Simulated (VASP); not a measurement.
# YbB2 (P6/mmm) in VASP: notebook

Runs on YbB2. Level: PBE. Tasks: single point.

Everything below comes from runs of VASP 6.6.1. Logs are shortened: lines on timing, memory, paths and dates and some standing lists are left out, and cuts for length are marked.

**1. The cell of the first run**

It takes space group P6/mmm (No. 191, hexagonal). The conventional cell has a = 3.287 Å, b = 3.287 Å, c = 3.935 Å, α = 90.00°, β = 90.00°, γ = 120.00°. Within 3.6 Å of Yb (site symmetry 6/mmm) lie 12 B at 2.73 Å and 6 Yb at 3.29 Å. Within 2.5 Å of B (site symmetry -6m2) lie 3 B at 1.90 Å.

**2. Single point, PBE (12.27 Å³/atom)**

The input, INCAR:

```
PREC = Accurate
ENCUT = 520
EDIFF = 1E-6
ISMEAR = 0
SIGMA = 0.1
LREAL = F
LASPH = T
NELM = 80
ALGO = Normal
ISIF = 2
LWAVE = F
LCHARG = F
GGA = PE
NBANDS = 22
```

The input, KPOINTS:

```
regular mesh
0
Gamma
  15 15 12
```

The input, POSCAR:

```
YbB2
1.0
    3.2868129711      0.0000000000      0.0000000000
   -1.6434064855      2.8464635304      0.0000000000
    0.0000000000      0.0000000000      3.9350412510
Yb B
1 2
Direct
    0.0000000000      0.0000000000      0.0000000000
    0.3333333333      0.6666666667      0.5000000000
    0.6666666667      0.3333333333      0.5000000000
```

Potentials or basis: VASP PAW PBE potentials, release 64 (Yb, B).

The run is started by

```
$ cat potpaw_PBE.64/Yb/POTCAR potpaw_PBE.64/B/POTCAR > POTCAR
$ mpirun -np 1 vasp_std > vasp.out
```

OUTCAR:

```text
PREC = Accurate
   ENCUT = 520
   EDIFF = 1E-6
   ISMEAR = 0
   LREAL = F
   LASPH = T
   NELM = 80
   ISIF = 2
   GGA = PE

 ion  position               nearest neighbor table
   1  0.000  0.000  0.000-   2 2.73   3 2.73   2 2.73   3 2.73   2 2.73   2 2.73   3 2.73   3 2.73
                             3 2.73   3 2.73   2 2.73   2 2.73
   2  0.333  0.667  0.500-   3 1.90   3 1.90   3 1.90   1 2.73   1 2.73   1 2.73   1 2.73   1 2.73
                             1 2.73
   3  0.667  0.333  0.500-   2 1.90   2 1.90   2 1.90   1 2.73   1 2.73   1 2.73   1 2.73   1 2.73
                             1 2.73

  LATTYP: Found a hexagonal cell.
 ALAT       =     3.2868129711
 C/A-ratio  =     1.1972209206

  Lattice vectors:

 A1 = (   3.2868129711,   0.0000000000,   0.0000000000)
 A2 = (  -1.6434064855,   2.8464635304,   0.0000000000)
 A3 = (   0.0000000000,   0.0000000000,   3.9350412510)

Analysis of symmetry for initial positions (statically):
=====================================================================
 Subroutine PRICEL returns:
 Original cell was already a primitive cell.

 Routine SETGRP: Setting up the symmetry group for a
 hexagonal supercell.

 Subroutine GETGRP returns: Found 24 space group operations
 (whereof 24 operations were pure point group operations)
 out of a pool of 24 trial point group operations.

The static configuration has the point symmetry D_6h.

Analysis of symmetry for dynamics (positions and initial velocities):
=====================================================================
 Subroutine PRICEL returns:
 Original cell was already a primitive cell.

 Routine SETGRP: Setting up the symmetry group for a
 hexagonal supercell.

 Subroutine GETGRP returns: Found 24 space group operations
 (whereof 24 operations were pure point group operations)
 out of a pool of 24 trial point group operations.

The dynamic configuration has the point symmetry D_6h.

 Subroutine INISYM returns: Found 24 space group operations
 (whereof 24 operations are pure point group operations),
 and found     1 'primitive' translations

----------------------------------------------------------------------------------------

                                     Primitive cell

  volume of cell :      36.8154

  direct lattice vectors                    reciprocal lattice vectors
     3.286812971  0.000000000  0.000000000     0.304246092  0.175656563  0.000000000
    -1.643406485  2.846463530  0.000000000     0.000000000  0.351313126  0.000000000
     0.000000000  0.000000000  3.935041251     0.000000000  0.000000000  0.254126942

  length of vectors
     3.286812971  3.286812971  3.935041251     0.351313126  0.351313126  0.254126942

  position of ions in fractional coordinates (direct lattice)
     0.000000000  0.000000000  0.000000000
     0.333333333  0.666666667  0.500000000
     0.666666667  0.333333333  0.500000000

  ion indices of the primitive-cell ions
   primitive index   ion index
                 1           1
                 2           2
                 3           3

----------------------------------------------------------------------------------------

 KPOINTS: regular mesh

Automatic generation of k-mesh.
 Grid dimensions read from file:
 generate k-points for:   15   15   12

 Generating k-lattice:

  Cartesian coordinates                     Fractional coordinates (reciprocal lattice)
     0.020283073  0.011710438  0.000000000     0.066666667  0.000000000  0.000000000
     0.000000000  0.023420875  0.000000000     0.000000000  0.066666667  0.000000000
     0.000000000  0.000000000  0.021177245     0.000000000  0.000000000  0.083333333

  Length of vectors
     0.023420875  0.023420875  0.021177245

  Shift w.r.t. Gamma in fractional coordinates (k-lattice)
     0.000000000  0.000000000  0.000000000

 Subroutine IBZKPT returns following result:
 ===========================================

 Found    189 irreducible k-points:

 Following reciprocal coordinates:
            Coordinates               Weight
  0.000000  0.000000  0.000000      1.000000
  0.066667 -0.000000  0.000000      6.000000
  0.133333  0.000000  0.000000      6.000000
  0.200000  0.000000  0.000000      6.000000
  0.266667  0.000000  0.000000      6.000000
  0.333333 -0.000000  0.000000      6.000000
[... 16 lines left out ...]
  0.333333  0.200000  0.000000     12.000000
  0.400000  0.200000  0.000000      6.000000
 [... further k-points ...]
   k-points           NKPTS =    189   k-points in BZ     NKDIM =    189   number of bands    NBANDS=     22
   number of dos      NEDOS =    301   number of ions     NIONS =      3
   total plane-waves  NPLWV =  17280
   dimension x,y,z NGX =    24 NGY =   24 NGZ =   30
   dimension x,y,z NGXF=    48 NGYF=   48 NGZF=   60
   ions per type =               1   2
   NGX,Y,Z   is equivalent  to a cutoff of  12.14, 12.14, 12.67 a.u.
   NGXF,Y,Z  is equivalent  to a cutoff of  24.28, 24.28, 25.35 a.u.
 SYSTEM =  unknown system
   PREC   = accura    normal or accurate (medium, high low for compatibility)
   ISTART =      0    job   : 0-new  1-cont  2-samecut
   ICHARG =      2    charge: 1-file 2-atom 10-const
   ISPIN  =      1    spin polarized calculation?
   LNONCOLLINEAR =      F non collinear calculations
   LSORBIT =      F    spin-orbit coupling
   LASPH  =      T    aspherical Exc in radial PAW
   ENCUT  =  520.0 eV  38.22 Ry    6.18 a.u.   6.11  6.11  7.32*2*pi/ulx,y,z
   NELM   =     80;   NELMIN=  2; NELMDL= -5     # of ELM steps
   EDIFF  = 0.1E-05   stopping-criterion for ELM
   LREAL  =      F    real-space projection
   EDIFFG = 0.1E-04   stopping-criterion for IOM
   NSW    =      0    number of steps for IOM
   IBRION =     -1    ionic relax: 0-MD 1-quasi-New 2-CG
   NFREE  =      0    steps in history (QN), initial steepest desc. (CG)
   ISIF   =      2    stress and relaxation
   ISYM   =      2    0-nonsym 1-usesym 2-fastsym
   POTIM  = 0.5000    time-step for ionic-motion
   TEBEG  =    0.0;   TEEND  =   0.0 temperature during run
   PSTRESS=    0.0 pullay stress
   NELECT =      30.0000    total number of electrons
   NUPDOWN=      -1.0000    fix difference up-down
   EMIN   =  10.00;   EMAX   =-10.00  energy-range for DOS
   EFERMI =   0.00;   METHOD = LEGACY
   ISMEAR =     0;   SIGMA  =   0.10  broadening in eV -4-tet -1-fermi 0-gaus
   EFERMI_NEDOS =   21; number of points for ismear=-14 and -15
   IALGO  =     38    algorithm
   IMIX   =      4    mixing-type and parameters
     AMIX     =   0.40;   BMIX     =  1.00
     AMIX_MAG =   1.60;   BMIX_MAG =  1.00
  volume/ion in A,a.u.               =      12.27        82.81
  Fermi-wavevector in a.u.,A,eV,Ry     =   1.529110  2.889598 31.812818  2.338176
  Thomas-Fermi vector in A             =   2.636776
   LORBIT       =      0    0 simple, 1 ext, 2 COOP (PROOUT), +10 PAW based schemes
   GGA     = PE    functional components
   LHFCALC =     F    Hartree Fock is set to
   AEXX    =    0.0000 exact exchange contribution
   IVDW    =     0    specifies the selected vdW correction
   LEPSILON=     F    determine dielectric tensor
   LRPA    =     F    only Hartree local field effects (RPA)
 non-spin polarized calculation
 Gauss-broadening in eV      SIGMA  =   0.10
  energy-cutoff  :      520.00
  volume of cell :       36.82
 maximum number of plane-waves:      1008
   NGX = 13   NGY = 13   NGZ = 15

 number of electron      30.0000002 magnetization

 Free energy of the ion-electron system (eV)
  ---------------------------------------------------
  ext. energy  EPLUGINS =         0.00000000
  ---------------------------------------------------
  free energy    TOTEN  =       -18.09515900 eV

  energy without entropy =      -18.07786677  energy(sigma->0) =      -18.08651289

 E-fermi :   3.6932     XC(G=0): -11.9134

 val. band max:        3.6889185141   @ k =   0.0667  -0.0000   0.0000
 cond. band min:       3.6937282804   @ k =   0.2000   0.0000   0.1667
 fundamental gap:      0.0048097663
 Fermi energy:         3.6931692080

 k-point     1 :       0.0000    0.0000    0.0000
  band No.  band energies     occupation
      1     -47.2595      2.00000
      2     -19.4459      2.00000
      3     -19.1604      2.00000
      4     -19.1604      2.00000
      5      -7.1206      2.00000
      6       2.0366      2.00000
[... 14 lines left out ...]
     21      10.2630      0.00000
     22      10.9032      0.00000

 k-point     2 :       0.0667   -0.0000    0.0000
  band No.  band energies     occupation
      1     -47.2571      2.00000
      2     -19.4390      2.00000
      3     -19.2000      2.00000
      4     -19.1688      2.00000
      5      -7.0358      2.00000
      6       2.0210      2.00000
[... 14 lines left out ...]
     21      10.8193      0.00000
     22      10.8863      0.00000

 k-point     3 :       0.1333    0.0000    0.0000
  band No.  band energies     occupation
      1     -47.2503      2.00000
      2     -19.4195      2.00000
      3     -19.3100      2.00000
      4     -19.1926      2.00000
      5      -6.7872      2.00000
      6       1.9800      2.00000
[... 14 lines left out ...]
     21      10.5954      0.00000
     22      11.1325      0.00000

 k-point     4 :       0.2000    0.0000    0.0000
  band No.  band energies     occupation
      1     -47.2404      2.00000
      2     -19.4676      2.00000
      3     -19.3906      2.00000
      4     -19.2273      2.00000
      5      -6.3903      2.00000
      6       1.2646      2.00000
[... 14 lines left out ...]
     21      10.4461      0.00000
     22      12.3371      0.00000

 k-point     5 :       0.2667    0.0000    0.0000
  band No.  band energies     occupation
      1     -47.2289      2.00000
      2     -19.6423      2.00000
      3     -19.3573      2.00000
      4     -19.2668      2.00000
      5      -5.8638      2.00000
      6       0.2356      2.00000
[... 14 lines left out ...]
     21      10.4283      0.00000
     22      13.1298      0.00000

 k-point     6 :       0.3333   -0.0000    0.0000
  band No.  band energies     occupation
      1     -47.2180      2.00000
      2     -19.8038      2.00000
      3     -19.3251      2.00000
      4     -19.3043      2.00000
      5      -5.2255      2.00000
      6      -0.8015      2.00000
[... 14 lines left out ...]
     21      11.1992      0.00000
     22      14.0447      0.00000

 k-point     7 :       0.4000    0.0000    0.0000
  band No.  band energies     occupation
      1     -47.2094      2.00000
      2     -19.9264      2.00000
      3     -19.3334      2.00000
      4     -19.2998      2.00000
      5      -4.4899      2.00000
      6      -1.8103      2.00000
[... 324 lines left out ...]
      6      -2.5806      2.00000
[... 14 lines left out ...]
     21      13.0096      0.00000
     22      14.1672      0.00000

 k-point    21 :       0.2000    0.2000    0.0000
  band No.  band energies     occupation
      1     -47.2153      2.00000
      2     -19.7665      2.00000
      3     -19.3961      2.00000
      4     -19.3174      2.00000
      5      -5.0780      2.00000
      6      -0.4130      2.00000
[... 14 lines left out ...]
     21      12.5285      0.00000
     22      12.6664      0.00000

 k-point    22 :       0.2667    0.2000    0.0000
  band No.  band energies     occupation
      1     -47.2072      2.00000
      2     -19.8406      2.00000
      3     -19.4692      2.00000
      4     -19.2936      2.00000
      5      -4.4087      2.00000
      6      -1.1254      2.00000
[... 14 lines left out ...]
     21      13.0774      0.00000
     22      13.6007      0.00000

 k-point    23 :       0.3333    0.2000    0.0000
  band No.  band energies     occupation
      1     -47.2017      2.00000
      2     -19.8864      2.00000
      3     -19.5224      2.00000
      4     -19.2774      2.00000
      5      -3.6551      2.00000
      6      -1.9460      2.00000
[... 14 lines left out ...]
     21      13.1569      0.00000
     22      14.6505      0.00000

 k-point    24 :       0.4000    0.2000    0.0000
  band No.  band energies     occupation
      1     -47.1997      2.00000
      2     -19.9018      2.00000
      3     -19.5419      2.00000
      4     -19.2717      2.00000
      5      -2.9627      2.00000
      6      -2.6701      2.00000
[... 14 lines left out ...]
     21      13.0171      0.00000
     22      15.2995      0.00000

 [... further k-points ...]

------------------------ aborting loop because EDIFF is reached ----------------------------------------

  FORCE on cell =-STRESS in cart. coord.  units (eV):
  Direction    XX          YY          ZZ          XY          YZ          ZX
  --------------------------------------------------------------------------------------
  -------------------------------------------------------------------------------------
  Total       -1.7088895     -1.7088895     -1.7294539     -0.0000000      0.0000000      0.0000000
  in kB      -74.3694654    -74.3694654    -75.2644121     -0.0000000      0.0000000      0.0000000
  external PRESSURE =     -74.6677810 kB  Pullay stress =       0.0000000 kB

 VOLUME and BASIS-vectors are now :
 -----------------------------------------------------------------------------
  energy-cutoff  :      520.00
  volume of cell :       36.82
      direct lattice vectors                 reciprocal lattice vectors
     3.286812971  0.000000000  0.000000000     0.304246092  0.175656563  0.000000000
    -1.643406485  2.846463530  0.000000000     0.000000000  0.351313126  0.000000000
     0.000000000  0.000000000  3.935041251     0.000000000  0.000000000  0.254126942

 POSITION                                       TOTAL-FORCE (eV/Angst)
 -----------------------------------------------------------------------------------
      0.00000      0.00000      0.00000        -0.000000      0.000000      0.000000
     -0.00000      1.89764      1.96752         0.000000      0.000000     -0.000000
      1.64341      0.94882      1.96752        -0.000000      0.000000      0.000000
 -----------------------------------------------------------------------------------
    total drift:                               -0.000000      0.000000     -0.000000

  FREE ENERGIE OF THE ION-ELECTRON SYSTEM (eV)
  ---------------------------------------------------
  free  energy   TOTEN  =       -18.0951590042 eV

  energy  without entropy=      -18.0778667729  energy(sigma->0) =      -18.08651289
```

It took 5.3 min on 1 thread of Intel Xeon 6975P-C (Granite Rapids), shared host; peak memory 0.29 GiB.

Results:

| Item | Value |
| --- | --- |
| Free energy | -18.0952 eV |
| Pressure | -7.5 GPa |
| Band gap on the k mesh | zero (bands 15 and 16 overlap by 1.19 eV) |

Levels at points of the mesh, in eV from the Fermi level:
```csv
k point,band 11,band 12,band 13,band 14,band 15,band 16,band 17,band 18,band 19,band 20
"(0.00, 0.00, 0.00)",-0.33,-0.33,-0.31,-0.26,-0.26,0.01,6.02,6.18,6.18,6.57
"(0.00, 0.00, 0.50)",-0.31,-0.27,-0.27,0.93,0.93,3.64,3.64,3.76,4.04,4.04
```

Caveat: the cell stands under tension; spin-orbit coupling is left out, which moves the levels of the heavy elements. Spin polarisation is off, so any magnetic state and its effect on volume and gap are missing.

**3. Single point, PBE (12.62 Å³/atom)**

This run uses another cell than the first one, of 12.62 Å³/atom.

The input, INCAR:

```
SYSTEM = YbB2
PREC = Accurate
ENCUT = 520
EDIFF = 1E-6
ISMEAR = 0
SIGMA = 0.1
LREAL = .FALSE.
LASPH = .TRUE.
NELM = 60
ALGO = Normal
ISIF = 2
LWAVE = .FALSE.
LCHARG = .TRUE.
GGA = PE
LELF = .TRUE.
LVHAR = .TRUE.
NBANDS = 22
```

The input, KPOINTS:

```
regular mesh
0
G
  15 15 12
  0 0 0
```

The input, POSCAR:

```
YbB2
1.0
    3.3146038191      0.0000000000      0.0000000000
   -1.6573019095      2.8705311108      0.0000000000
    0.0000000000      0.0000000000      3.9788416340
Yb B
1 2
Direct
    0.0000000000      0.0000000000      0.0000000000
    0.3333333333      0.6666666667      0.5000000000
    0.6666666667      0.3333333333      0.5000000000
```

Potentials or basis: VASP PAW PBE potentials, release 64 (Yb, B).

The run is started by

```
$ cat potpaw_PBE.64/Yb/POTCAR potpaw_PBE.64/B/POTCAR > POTCAR
$ mpirun -np 1 vasp_std > vasp.out
```

It took 8.6 min on 1 thread of Intel Xeon 6975P-C (Granite Rapids), shared host; peak memory 0.31 GiB.

The run converged. Its results:

```yaml
Free_energy: -18.0379 eV
Pressure: -10.4 GPa
Band_gap_on_the_k_mesh: zero (bands 15 and 16 overlap by 1.15 eV)
```

Stress tensor (GPa, compression positive):
```
-10.37   0.00   0.00
  0.00 -10.37   0.00
  0.00   0.00 -10.50
```

Levels at points of the mesh, in eV from the Fermi level:
| k point | band 12 | band 13 | band 14 | band 15 | band 16 | band 17 | band 18 | band 19 |
| --- | --- | --- | --- | --- | --- | --- | --- | --- |
| (0.00, 0.00, 0.00) | -0.32 | -0.30 | -0.23 | -0.23 | -0.01 | 5.79 | 6.05 | 6.05 |
| (0.00, 0.00, 0.50) | -0.26 | -0.26 | 0.90 | 0.90 | 3.63 | 3.63 | 3.68 | 4.01 |

Caveat: the cell stands under tension; spin-orbit coupling is left out, which moves the levels of the heavy elements. Spin polarisation is off, so any magnetic state and its effect on volume and gap are missing.
